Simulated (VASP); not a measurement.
NaAl3O:

```
Na Al O
1.0
     4.00721    0.00000    0.00000
     0.00000    4.00721    0.00000
     0.00000    0.00000    4.00721
Na Al O
1 3 1
Direct
  0.00000 0.00000 0.00000
  0.00000 0.50000 0.50000
  0.50000 0.00000 0.50000
  0.50000 0.50000 0.00000
  0.50000 0.50000 0.50000
```

The cell was generated, and may not be a known phase.

```yaml
Program: VASP 6.6.1
Task: relaxation of cell and atoms
Functional: PBE
Potentials_or_basis: VASP PAW PBE potentials, release 64 (Na_pv, Al, O)
Cutoff: 600 eV
k_mesh: 4 × 4 × 4
Occupations: gaussian, width 0.1 eV
Spin: no spin polarisation
```

At the start: pressure 29.8 GPa; volume 12.87 Å³/atom.

Problem. Where does the relaxation end?

Solution. Over 3 steps the energy falls by 327.4 meV/atom and the volume is 17.32 Å³/atom (+34.6 %); space group Pm-3m (No. 221, to 0.1 Å) before and after.

The path:
```tsv
step	energy change (eV)	largest force (eV/Å)	pressure (GPa)	volume (Å³)
1	0.0000	0.0000	29.82	64.35
2	-1.6261	0.0000	-1.41	89.33
3	-1.6368	0.0000	0.20	86.59
```

Final structure:
```
CELL_PARAMETERS angstrom
4.42408 0.00000 0.00000
0.00000 4.42408 0.00000
0.00000 0.00000 4.42408
ATOMIC_POSITIONS crystal
Na 0.00000 0.00000 0.00000
Al 0.00000 0.50000 0.50000
Al 0.50000 0.00000 0.50000
Al 0.50000 0.50000 0.00000
O 0.50000 0.50000 0.50000
```

Caveat: the k points lie up to 0.36 Å⁻¹ apart in the final cell, too coarse for converged energies and pressures of a metal; the volume moved by over 15 % at a fixed basis, so the end points are rough.

Time and hardware: the PBE cell relaxation behind this (5 atoms in its input) needed 43 s of wall time on one MPI rank of Intel Xeon 8481C. Launch command: `mpirun -np 1 vasp_std > vasp.out`. The host was shared with other jobs, which can slow a run.
